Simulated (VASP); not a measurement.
# PdPt2 (I4/mmm) in VASP: further runs

The runs below take PdPt2 through relaxation of cell and atoms, single point, with PBE.

All numbers are computed with VASP 6.6.1; they aren't measurements. Logs are shortened: lines on timing, memory, paths and dates and some standing lists are left out, and cuts for length are marked.

## 1. The cell of the first run

The structure is tetragonal, space group I4/mmm (No. 139). The conventional cell has a = 3.275 Å, b = 3.275 Å, c = 8.034 Å, α = 90.00°, β = 90.00°, γ = 90.00°. Pd (site symmetry 4/mmm) has 10 Pt at 2.67 to 2.69 Å and 4 Pd at 3.27 Å within 3.5 Å. Within 3.5 Å of Pt (site symmetry 4mm) lie 9 Pt at 2.65 to 3.27 Å and 5 Pd at 2.67 to 2.69 Å.

## 2. Relaxation of cell and atoms, PBE

INCAR

```
SYSTEM = PdPt2
  ALGO = Normal
  EDIFF = 1E-6
  EDIFFG = -0.04
  ENCUT = 600
  GGA = PE
  IBRION = 2
  ISIF = 3
  ISMEAR = 0
  LASPH = .TRUE.
  LCHARG = .FALSE.
  LREAL = .FALSE.
  LWAVE = .FALSE.
  NELM = 100
  NSW = 90
  PREC = Accurate
  SIGMA = 0.1
```

KPOINTS

```
k-points
0
G
  8 8 8
  0 0 0
```

POSCAR

```
PdPt2
1.0
   -1.6374690948      1.6374690948      4.0169163733
    1.6374690948     -1.6374690948      4.0169163733
    1.6374690948      1.6374690948     -4.0169163733
Pd Pt
1 2
Direct
    0.0000000000      0.0000000000      0.0000000000
    0.6650000000      0.6650000000      0.0000000000
    0.3350000000      0.3350000000      0.0000000000
```

Potentials or basis: VASP PAW PBE potentials, release 64 (Pd, Pt).

Run with:

```
cat potpaw_PBE.64/Pd/POTCAR potpaw_PBE.64/Pt/POTCAR > POTCAR
mpirun -np 1 vasp_std > vasp.out
```

OUTCAR:

```text
SYSTEM = PdPt2
   EDIFF = 1E-6
   EDIFFG = -0.04
   ENCUT = 600
   GGA = PE
   IBRION = 2
   ISIF = 3
   ISMEAR = 0
   LASPH = .TRUE.
   LREAL = .FALSE.
   NELM = 100
   NSW = 90
   PREC = Accurate

 ion  position               nearest neighbor table
   1  0.000  0.000  0.000-   2 2.67   2 2.67   2 2.67   3 2.67   2 2.67   3 2.67   3 2.67   3 2.67
                             2 2.69   3 2.69
   2  0.665  0.665  0.000-   3 2.65   1 2.67   1 2.67   1 2.67   1 2.67   3 2.69   3 2.69   3 2.69
                             3 2.69   1 2.69
   3  0.335  0.335  0.000-   2 2.65   1 2.67   1 2.67   1 2.67   1 2.67   2 2.69   2 2.69   2 2.69
                             2 2.69   1 2.69

  LATTYP: Found a body centered tetragonal cell.
 ALAT       =     3.2749381896
 C/A-ratio  =     2.4531250001

  Lattice vectors:

 A1 = (  -1.6374690948,   1.6374690948,   4.0169163733)
 A2 = (   1.6374690948,  -1.6374690948,   4.0169163733)
 A3 = (   1.6374690948,   1.6374690948,  -4.0169163733)

Analysis of symmetry for initial positions (statically):
=====================================================================
 Subroutine PRICEL returns:
 Original cell was already a primitive cell.

 Routine SETGRP: Setting up the symmetry group for a
 body centered tetragonal supercell.

 Subroutine GETGRP returns: Found 16 space group operations
 (whereof 16 operations were pure point group operations)
 out of a pool of 16 trial point group operations.

The static configuration has the point symmetry D_4h.

Analysis of symmetry for dynamics (positions and initial velocities):
=====================================================================
 Subroutine PRICEL returns:
 Original cell was already a primitive cell.

 Routine SETGRP: Setting up the symmetry group for a
 body centered tetragonal supercell.

 Subroutine GETGRP returns: Found 16 space group operations
 (whereof 16 operations were pure point group operations)
 out of a pool of 16 trial point group operations.

The dynamic configuration has the point symmetry D_4h.

 Subroutine INISYM returns: Found 16 space group operations
 (whereof 16 operations are pure point group operations),
 and found     1 'primitive' translations

----------------------------------------------------------------------------------------

                                     Primitive cell

  volume of cell :      43.0823

  direct lattice vectors                    reciprocal lattice vectors
    -1.637469095  1.637469095  4.016916373     0.000000000  0.305349274  0.124473590
     1.637469095 -1.637469095  4.016916373     0.305349274  0.000000000  0.124473590
     1.637469095  1.637469095 -4.016916373     0.305349274  0.305349274  0.000000000

  length of vectors
     4.636618080  4.636618080  4.636618080     0.329745135  0.329745135  0.431829085

  position of ions in fractional coordinates (direct lattice)
     0.000000000  0.000000000  0.000000000
     0.665000000  0.665000000  0.000000000
     0.335000000  0.335000000  0.000000000

  ion indices of the primitive-cell ions
   primitive index   ion index
                 1           1
                 2           2
                 3           3

----------------------------------------------------------------------------------------

 KPOINTS: k-points

Automatic generation of k-mesh.
 Grid dimensions read from file:
 generate k-points for:    8    8    8

 Generating k-lattice:

  Cartesian coordinates                     Fractional coordinates (reciprocal lattice)
     0.000000000  0.038168659  0.015559199     0.125000000 -0.000000000  0.000000000
     0.038168659  0.000000000  0.015559199    -0.000000000  0.125000000  0.000000000
     0.038168659  0.038168659  0.000000000     0.000000000  0.000000000  0.125000000

  Length of vectors
     0.041218142  0.041218142  0.053978636

  Shift w.r.t. Gamma in fractional coordinates (k-lattice)
     0.000000000  0.000000000  0.000000000

 Subroutine IBZKPT returns following result:
 ===========================================

 Found     59 irreducible k-points:

 Following reciprocal coordinates:
            Coordinates               Weight
  0.000000  0.000000  0.000000      1.000000
  0.125000  0.000000  0.000000      8.000000
  0.250000  0.000000  0.000000      8.000000
  0.375000 -0.000000  0.000000      8.000000
  0.500000  0.000000  0.000000      4.000000
  0.125000  0.125000  0.000000      8.000000
[... 16 lines left out ...]
  0.250000  0.125000  0.125000     16.000000
  0.375000  0.125000  0.125000      8.000000
 [... further k-points ...]
   k-points           NKPTS =     59   k-points in BZ     NKDIM =     59   number of bands    NBANDS=     19
   number of dos      NEDOS =    301   number of ions     NIONS =      3
   total plane-waves  NPLWV =  64000
   dimension x,y,z NGX =    40 NGY =   40 NGZ =   40
   dimension x,y,z NGXF=    80 NGYF=   80 NGZF=   80
   ions per type =               1   2
   NGX,Y,Z   is equivalent  to a cutoff of  14.34, 14.34, 14.34 a.u.
   NGXF,Y,Z  is equivalent  to a cutoff of  28.68, 28.68, 28.68 a.u.
 SYSTEM =  PdPt2
   PREC   = accura    normal or accurate (medium, high low for compatibility)
   ISTART =      0    job   : 0-new  1-cont  2-samecut
   ICHARG =      2    charge: 1-file 2-atom 10-const
   ISPIN  =      1    spin polarized calculation?
   LNONCOLLINEAR =      F non collinear calculations
   LSORBIT =      F    spin-orbit coupling
   LASPH  =      T    aspherical Exc in radial PAW
   ENCUT  =  600.0 eV  44.10 Ry    6.64 a.u.   9.26  9.26  9.26*2*pi/ulx,y,z
   NELM   =    100;   NELMIN=  2; NELMDL= -5     # of ELM steps
   EDIFF  = 0.1E-05   stopping-criterion for ELM
   LREAL  =      F    real-space projection
   EDIFFG = -.4E-01   stopping-criterion for IOM
   NSW    =     90    number of steps for IOM
   IBRION =      2    ionic relax: 0-MD 1-quasi-New 2-CG
   NFREE  =      1    steps in history (QN), initial steepest desc. (CG)
   ISIF   =      3    stress and relaxation
   ISYM   =      2    0-nonsym 1-usesym 2-fastsym
   POTIM  = 0.5000    time-step for ionic-motion
   TEBEG  =    0.0;   TEEND  =   0.0 temperature during run
   PSTRESS=    0.0 pullay stress
   NELECT =      30.0000    total number of electrons
   NUPDOWN=      -1.0000    fix difference up-down
   EMIN   =  10.00;   EMAX   =-10.00  energy-range for DOS
   EFERMI =   0.00;   METHOD = LEGACY
   ISMEAR =     0;   SIGMA  =   0.10  broadening in eV -4-tet -1-fermi 0-gaus
   EFERMI_NEDOS =   21; number of points for ismear=-14 and -15
   IALGO  =     38    algorithm
   IMIX   =      4    mixing-type and parameters
     AMIX     =   0.40;   BMIX     =  1.00
     AMIX_MAG =   1.60;   BMIX_MAG =  1.00
  volume/ion in A,a.u.               =      14.36        96.91
  Fermi-wavevector in a.u.,A,eV,Ry     =   1.451050  2.742086 28.647677  2.105545
  Thomas-Fermi vector in A             =   2.568591
   LORBIT       =      0    0 simple, 1 ext, 2 COOP (PROOUT), +10 PAW based schemes
   GGA     = PE    functional components
   LHFCALC =     F    Hartree Fock is set to
   AEXX    =    0.0000 exact exchange contribution
   IVDW    =     0    specifies the selected vdW correction
   LEPSILON=     F    determine dielectric tensor
   LRPA    =     F    only Hartree local field effects (RPA)
 conjugate gradient relaxation of ions
 non-spin polarized calculation
 Gauss-broadening in eV      SIGMA  =   0.10
  energy-cutoff  :      600.00
  volume of cell :       43.08
 maximum number of plane-waves:      1493
 NGX is ok and might be reduce to    40

--------------------------------------- Ionic step        1  -------------------------------------------

 number of electron      30.0000001 magnetization

 Free energy of the ion-electron system (eV)
  ---------------------------------------------------
  ext. energy  EPLUGINS =         0.00000000
  ---------------------------------------------------
  free energy    TOTEN  =       -17.09193772 eV

  energy without entropy =      -17.07121439  energy(sigma->0) =      -17.08157606

 E-fermi :  11.5278     XC(G=0): -13.6406

 val. band max:       11.5230597976   @ k =   0.2500   0.1250   0.0000
 cond. band min:      11.5337312143   @ k =  -0.3750  -0.3750   0.1250
 fundamental gap:      0.0106714167
 Fermi energy:        11.5278167438

 k-point     1 :       0.0000    0.0000    0.0000
  band No.  band energies     occupation
      1       1.8679      2.00000
      2       6.1313      2.00000
      3       6.3973      2.00000
      4       6.6502      2.00000
      5       6.6578      2.00000
      6       6.8554      2.00000
[... 11 lines left out ...]
     18      17.1726      0.00000
     19      23.7939      0.00000
[... 489 lines left out ...]
      3       5.7241      2.00000
      4       5.8670      2.00000
      5       6.8634      2.00000
      6       7.0645      2.00000
[... 11 lines left out ...]
     18      16.4435      0.00000
     19      19.1837      0.00000

 [... further k-points ...]

------------------------ aborting loop because EDIFF is reached ----------------------------------------

  FORCE on cell =-STRESS in cart. coord.  units (eV):
  Direction    XX          YY          ZZ          XY          YZ          ZX
  --------------------------------------------------------------------------------------
  -------------------------------------------------------------------------------------
  Total        6.1094188      6.1094188      6.6574805      0.0000000      0.0000000      0.0000000
  in kB      227.2016444    227.2016444    247.5833755      0.0000000      0.0000000      0.0000000
  external PRESSURE =     233.9955547 kB  Pullay stress =       0.0000000 kB
[... 207 lines left out ...]
  energy  without entropy=      -17.3309994905  energy(sigma->0) =      -17.34314705

--------------------------------------- Ionic step        7  -------------------------------------------

 number of electron      30.0000000 magnetization

 Free energy of the ion-electron system (eV)
  ---------------------------------------------------
  ext. energy  EPLUGINS =         0.00000000
  ---------------------------------------------------
  free energy    TOTEN  =       -17.35574962 eV

  energy without entropy =      -17.33159021  energy(sigma->0) =      -17.34366992

 E-fermi :   9.9725     XC(G=0): -13.1245

 val. band max:        9.9646947635   @ k =   0.2500   0.1250   0.0000
 cond. band min:       9.9850216671   @ k =  -0.2500   0.5000   0.1250
 fundamental gap:      0.0203269036
 Fermi energy:         9.9725088549

 k-point     1 :       0.0000    0.0000    0.0000
  band No.  band energies     occupation
      1       1.1503      2.00000
      2       5.2033      2.00000
      3       5.6583      2.00000
      4       5.6663      2.00000
      5       5.7113      2.00000
      6       5.9212      2.00000
[... 11 lines left out ...]
     18      15.4740      0.00000
     19      21.3980      0.00000
[... 489 lines left out ...]
      3       4.8043      2.00000
      4       5.0126      2.00000
      5       5.8501      2.00000
      6       6.1495      2.00000
[... 11 lines left out ...]
     18      14.6293      0.00000
     19      17.0491      0.00000

 [... further k-points ...]

------------------------ aborting loop because EDIFF is reached ----------------------------------------

  FORCE on cell =-STRESS in cart. coord.  units (eV):
  Direction    XX          YY          ZZ          XY          YZ          ZX
  --------------------------------------------------------------------------------------
  -------------------------------------------------------------------------------------
  Total        0.0805628      0.0805628      0.1016513      0.0000000      0.0000000      0.0000000
  in kB        2.7533668      2.7533668      3.4740991      0.0000000      0.0000000      0.0000000
  external PRESSURE =       2.9936109 kB  Pullay stress =       0.0000000 kB
[... 18 lines left out ...]
  FREE ENERGIE OF THE ION-ELECTRON SYSTEM (eV)
  ---------------------------------------------------
  free  energy   TOTEN  =       -17.3557496190 eV

  energy  without entropy=      -17.3315902123  energy(sigma->0) =      -17.34366992

 reached required accuracy - stopping structural energy minimisation
```

Wall time 6.2 min (1 thread of Intel Xeon 8481C, shared host); peak memory 0.29 GiB.

What came out:

| Quantity | Value |
| --- | --- |
| Free energy | -17.3557 eV |
| Relaxed volume | 15.63 Å³/atom |
| Relaxed cell | a = 4.758 Å, b = 4.758 Å, c = 4.758 Å, α = 138.47°, β = 138.47°, γ = 60.19° |
| Space group after relaxing (to 0.1 Å) | I4/mmm (No. 139) |
| Energy gained by relaxing | 87.9 meV/atom |
| Ionic steps | 7 |
| Pressure after relaxing | 0.3 GPa |
| Largest force after relaxing | 0.007 eV/Å |
| Band gap on the k mesh | zero (bands 15 and 16 overlap by 0.82 eV) |

Forces in eV/Å, atoms in the order of the input:
```
Pd   0.000  0.000  0.000
Pt   0.000  0.000  0.007
Pt   0.000  0.000 -0.007
```

Step by step:
```csv
step,energy change (eV),largest force (eV/Å),pressure (GPa),volume (Å³)
1,0.0000,0.4331,23.40,43.08
2,0.7828,0.2216,-24.96,57.53
3,-0.2572,0.2517,-1.59,47.24
4,-0.2588,0.2576,-0.32,46.96
5,-0.2588,0.2591,0.04,46.88
6,-0.2634,0.0815,0.20,46.88
7,-0.2638,0.0066,0.30,46.88
```

Final structure:
```
Pd Pt
1.0
    -1.68722    1.68722    4.11697
     1.68722   -1.68722    4.11697
     1.68722    1.68722   -4.11697
Pd Pt
1 2
Direct
  0.00000 0.00000 0.00000
  0.66774 0.66774 0.00000
  0.33226 0.33226 0.00000
```

Caveat: spin-orbit coupling is left out, which moves the levels of the heavy elements.

(Continued in part 2 of 2.)

The gap in the log of VASP goes by the Fermi energy; the results here count the filled bands.